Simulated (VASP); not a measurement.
# NaH (Pm-3m) in VASP: elastic constants with LDA

Aim: the elastic constants of NaH with LDA.

Program: VASP 6.6.1. These are calculated values, not measurements. Logs are shortened: lines on timing, memory, paths and dates and some standing lists are left out, and cuts for length are marked.

## (1) The cell of the first run

Symmetry: Pm-3m, No. 221, cubic system. The conventional cell has a = 2.815 Å, b = 2.815 Å, c = 2.815 Å, α = 90.00°, β = 90.00°, γ = 90.00°. Na (site symmetry m-3m) has 8 H at 2.44 Å and 6 Na at 2.81 Å within 3.2 Å. Within 3.2 Å of H (site symmetry m-3m) lie 8 Na at 2.44 Å and 6 H at 2.81 Å.

## (2) Elastic constants, LDA

Contents of INCAR:

```
PREC     = Accurate       # precision mode
ENCUT    = 600            # plane-wave cutoff, eV
EDIFF    = 1E-8           # SCF threshold, eV
ISMEAR   = 0              # smearing method
SIGMA    = 0.01           # smearing width, eV
LREAL    = False          # projectors in reciprocal space
LASPH    = True           # aspherical terms in the spheres
NELM     = 100            # most SCF steps
ALGO     = Normal         # electronic algorithm
ISIF     = 3              # what is computed and relaxed
LWAVE    = False          # write WAVECAR
LCHARG   = False          # write CHGCAR
IBRION   = 6              # ionic algorithm
NFREE    = 2            
POTIM    = 0.015          # step
NSW      = 1              # ionic steps
```

Contents of KPOINTS:

```
regular mesh
0
Gamma
  12 12 12
```

Contents of POSCAR:

```
NaH
1.0
    2.8148000000      0.0000000000      0.0000000000
    0.0000000000      2.8148000000      0.0000000000
    0.0000000000      0.0000000000      2.8148000000
Na H
1 1
Direct
    0.0000000000      0.0000000000      0.0000000000
    0.5000000000      0.5000000000      0.5000000000
```

Potentials or basis: VASP PAW LDA potentials, release 64 (Na_pv, H).

Command:

```
cat potpaw_LDA.64/Na_pv/POTCAR potpaw_LDA.64/H/POTCAR > POTCAR
mpirun -np 1 vasp_std > vasp.out
```

OUTCAR:

```text
PREC = Accurate
   ENCUT = 600
   EDIFF = 1E-8
   ISMEAR = 0
   LREAL = False
   LASPH = True
   NELM = 100
   ISIF = 3
   IBRION = 6
   NFREE = 2
   POTIM = 0.015
   NSW = 1

 ion  position               nearest neighbor table
   1  0.000  0.000  0.000-
   2  0.500  0.500  0.500-

  LATTYP: Found a simple cubic cell.
 ALAT       =     2.8148000000

  Lattice vectors:

 A1 = (   2.8148000000,   0.0000000000,   0.0000000000)
 A2 = (   0.0000000000,   2.8148000000,   0.0000000000)
 A3 = (   0.0000000000,   0.0000000000,   2.8148000000)

Analysis of symmetry for initial positions (statically):
=====================================================================
 Subroutine PRICEL returns:
 Original cell was already a primitive cell.

 Routine SETGRP: Setting up the symmetry group for a
 simple cubic supercell.

 Subroutine GETGRP returns: Found 48 space group operations
 (whereof 48 operations were pure point group operations)
 out of a pool of 48 trial point group operations.

The static configuration has the point symmetry O_h .

Analysis of symmetry for dynamics (positions and initial velocities):
=====================================================================
 Subroutine PRICEL returns:
 Original cell was already a primitive cell.

 Routine SETGRP: Setting up the symmetry group for a
 simple cubic supercell.

 Subroutine GETGRP returns: Found 48 space group operations
 (whereof 48 operations were pure point group operations)
 out of a pool of 48 trial point group operations.

The dynamic configuration has the point symmetry O_h .

 Subroutine INISYM returns: Found 48 space group operations
 (whereof 48 operations are pure point group operations),
 and found     1 'primitive' translations

----------------------------------------------------------------------------------------

                                     Primitive cell

  volume of cell :      22.3019

  direct lattice vectors                    reciprocal lattice vectors
     2.814800000  0.000000000  0.000000000     0.355265028  0.000000000  0.000000000
     0.000000000  2.814800000  0.000000000     0.000000000  0.355265028  0.000000000
     0.000000000  0.000000000  2.814800000     0.000000000  0.000000000  0.355265028

  length of vectors
     2.814800000  2.814800000  2.814800000     0.355265028  0.355265028  0.355265028

  position of ions in fractional coordinates (direct lattice)
     0.000000000  0.000000000  0.000000000
     0.500000000  0.500000000  0.500000000

  ion indices of the primitive-cell ions
   primitive index   ion index
                 1           1
                 2           2

----------------------------------------------------------------------------------------

 KPOINTS: regular mesh

Automatic generation of k-mesh.
 Grid dimensions read from file:
 generate k-points for:   12   12   12

 Generating k-lattice:

  Cartesian coordinates                     Fractional coordinates (reciprocal lattice)
     0.029605419  0.000000000  0.000000000     0.083333333  0.000000000  0.000000000
     0.000000000  0.029605419  0.000000000     0.000000000  0.083333333  0.000000000
     0.000000000  0.000000000  0.029605419     0.000000000  0.000000000  0.083333333

  Length of vectors
     0.029605419  0.029605419  0.029605419

[... 102 lines left out ...]

  energy without entropy =       -5.09974374  energy(sigma->0) =       -5.09974374

------------------------ aborting loop because EDIFF is reached ----------------------------------------

  FORCE on cell =-STRESS in cart. coord.  units (eV):
  Direction    XX          YY          ZZ          XY          YZ          ZX
  --------------------------------------------------------------------------------------
  -------------------------------------------------------------------------------------
  Total        0.2685241      0.2685241      0.2685241      0.0000000     -0.0000000      0.0000000
  in kB       19.2908407     19.2908407     19.2908407      0.0000000     -0.0000000      0.0000000
  external PRESSURE =      19.2908407 kB  Pullay stress =       0.0000000 kB
[... 89 lines left out ...]
  FREE ENERGIE OF THE ION-ELECTRON SYSTEM (eV)
  ---------------------------------------------------
  free  energy   TOTEN  =        -5.0937212345 eV

  energy  without entropy=       -5.0937212345  energy(sigma->0) =       -5.09372123

[... ionic steps 4 to 14 ...]

--------------------------------------- Ionic step       15  -------------------------------------------

 number of electron       7.9999994 magnetization

------------------------ aborting loop because EDIFF is reached ----------------------------------------
[... 67 lines left out ...]
--------------------------------------- Ionic step       17  -------------------------------------------

 number of electron       7.9999990 magnetization

 Free energy of the ion-electron system (eV)
  ---------------------------------------------------
  ext. energy  EPLUGINS =         0.00000000
  ---------------------------------------------------
  free energy    TOTEN  =        -5.09964911 eV

  energy without entropy =       -5.09964911  energy(sigma->0) =       -5.09964911

 E-fermi :   2.2934     XC(G=0):  -9.1754

 val. band max:        2.1266266497   @ k =   0.5000   0.5000   0.5000
 cond. band min:       2.6724901116   @ k =   0.5000   0.0000   0.0000
 fundamental gap:      0.5458634619
 Fermi energy:         2.2933829420

 k-point     1 :       0.0000    0.0000    0.0000
  band No.  band energies     occupation
      1     -22.6585      2.00000
      2     -22.6584      2.00000
      3     -22.6584      2.00000
      4      -4.7989      2.00000
      5      11.8744      0.00000
      6      13.1144      0.00000
      7      13.1150      0.00000
      8      15.2329      0.00000
[... 243 lines left out ...]
 k-point    24 :       0.4167    0.3333    0.0000
  band No.  band energies     occupation
      1     -22.8866      2.00000
      2     -22.8298      2.00000
      3     -22.6177      2.00000
      4      -0.9135      2.00000
      5       5.1789      0.00000
      6       7.3969      0.00000
      7      11.8275      0.00000
      8      17.1645      0.00000

 [... further k-points ...]

------------------------ aborting loop because EDIFF is reached ----------------------------------------

  FORCE on cell =-STRESS in cart. coord.  units (eV):
  Direction    XX          YY          ZZ          XY          YZ          ZX
  --------------------------------------------------------------------------------------
  -------------------------------------------------------------------------------------
  Total        0.2690661      0.2690992      0.2690992      0.0000000      0.0000000      0.0000000
  in kB       19.3297845     19.3321612     19.3321612      0.0000000      0.0000000      0.0000000
  external PRESSURE =      19.3313690 kB  Pullay stress =       0.0000000 kB
[... 17 lines left out ...]
  FREE ENERGIE OF THE ION-ELECTRON SYSTEM (eV)
  ---------------------------------------------------
  free  energy   TOTEN  =        -5.0996491146 eV

  energy  without entropy=       -5.0996491146  energy(sigma->0) =       -5.09964911

 INTERNAL STRAIN TENSORS FROM STRAINED CELLS
 ============================================

 INTERNAL STRAIN TENSOR FOR ION    1 for displacements in x,y,z  (eV/Angst):
          X           Y           Z          XY          YZ          ZX
  --------------------------------------------------------------------------------
  x     0.00000     0.00000     0.00000     0.00000     0.00000    -0.00000
  y     0.00000     0.00000     0.00000     0.00000     0.00000     0.00000
  z     0.00000     0.00000     0.00000     0.00000     0.00000     0.00000

 INTERNAL STRAIN TENSORS FROM DISPLACED ATOMS
 ============================================

 INTERNAL STRAIN TENSOR FOR ION    1 for displacements in x,y,z  (eV/Angst):
          X           Y           Z          XY          YZ          ZX
  --------------------------------------------------------------------------------
  x     0.00000     0.00000     0.00000     0.00000     0.00000     0.00000
  y     0.00000     0.00000     0.00000     0.00000     0.00000     0.00000
  z     0.00000     0.00000     0.00000     0.00000     0.00000     0.00000

 INTERNAL STRAIN TENSOR FOR ION    2 for displacements in x,y,z  (eV/Angst):
          X           Y           Z          XY          YZ          ZX
  --------------------------------------------------------------------------------
  x     0.00000     0.00000     0.00000     0.00000     0.00000     0.00000
  y     0.00000     0.00000     0.00000     0.00000     0.00000     0.00000
  z     0.00000     0.00000     0.00000     0.00000     0.00000     0.00000

 Eigenvectors and eigenvalues of the dynamical matrix
 ----------------------------------------------------

   1 f  =   14.661340 THz    92.119917 2PiTHz  489.049664 cm-1    60.634403 meV
             X         Y         Z           dx          dy          dz
      0.000000  0.000000  0.000000    -0.000000    0.203013    0.000000
      1.407400  1.407400  1.407400    -0.000000   -0.979176    0.000000
[... 21 lines left out ...]
   6 f/i=    0.017283 THz     0.108592 2PiTHz    0.576497 cm-1     0.071476 meV
             X         Y         Z           dx          dy          dz
      0.000000  0.000000  0.000000     0.000000    0.000000   -0.979176
      1.407400  1.407400  1.407400     0.000000    0.000000   -0.203013

--------------------------------------------------------------------------------------------------------

 ELASTIC MODULI CONTR FROM IONIC RELAXATION (kBar)
 Direction    XX          YY          ZZ          XY          YZ          ZX
 --------------------------------------------------------------------------------
 XX           0.0000      0.0000      0.0000      0.0000      0.0000      0.0000
 YY           0.0000      0.0000      0.0000      0.0000      0.0000      0.0000
 ZZ           0.0000      0.0000      0.0000      0.0000      0.0000      0.0000
 XY           0.0000      0.0000      0.0000      0.0000      0.0000      0.0000
 YZ           0.0000      0.0000      0.0000      0.0000      0.0000      0.0000
 ZX           0.0000      0.0000      0.0000      0.0000      0.0000      0.0000
 --------------------------------------------------------------------------------

 TOTAL ELASTIC MODULI (kBar)
 Direction    XX          YY          ZZ          XY          YZ          ZX
 --------------------------------------------------------------------------------
 XX        1224.8877   -122.3209   -122.3209      0.0000      0.0000      0.0000
 YY        -122.3209   1224.8877   -122.3209     -0.0000     -0.0000     -0.0000
 ZZ        -122.3209   -122.3209   1224.8877      0.0000     -0.0000     -0.0000
 XY           0.0000     -0.0000      0.0000    -18.1393      0.0000      0.0000
 YZ           0.0000     -0.0000     -0.0000      0.0000    -18.1393      0.0000
 ZX           0.0000     -0.0000     -0.0000      0.0000      0.0000    -18.1393
 --------------------------------------------------------------------------------
```

Wall time 2.2 min (1 thread of Intel Xeon 6975P-C (Granite Rapids), shared host); peak memory 0.32 GiB.

Results:

| Property | Result |
| --- | --- |
| Elastic constants C11, C12, C44 | 124, -10, -2 GPa |
| Voigt bulk modulus | 35 GPa |
| Highest phonon frequency at Γ | 489 cm⁻¹ |

Phonon frequencies in cm⁻¹ (negative: imaginary):
| q point | frequencies |
| --- | --- |
| (0.000, 0.000, 0.000) | -1 -1 -1 489 489 489 |

Elastic tensor in Voigt notation (GPa, in the Cartesian axes of the cell as first typed):
```
124 -10 -10   0   0   0
-10 124 -10   0   0   0
-10 -10 124   0   0   0
  0   0   0  -2   0   0
  0   0   0   0  -2   0
  0   0   0   0   0  -2
```

Clamped-ion elastic tensor (GPa):
```
124 -10 -10   0   0   0
-10 124 -10   0   0   0
-10 -10 124   0   0   0
  0   0   0  -2   0   0
  0   0   0   0  -2   0
  0   0   0   0   0  -2
```

Pressure term: the cell is under a pressure of 1.9 GPa, the mean of the first three numbers on OUTCAR's first "in kB" line. By the convention of its IBRION = 6 tables, VASP leaves the pressure out of the nine constants of the upper-left block (C11, C12, …, C33). The slopes of stress against strain, which give the moduli and decide stability, include it. So 1.9 GPa was added to those nine, and the others, such as C44, are unchanged. That makes C11 124 GPa in place of 122, and the Voigt bulk modulus 35 GPa in place of 33. The table in the OUTCAR excerpt is as VASP printed it.

Caveat: the cell is under stress, which shifts elastic constants; the elastic tensor has a negative eigenvalue, so either the cell is unstable as it stands or the mesh is too thin.
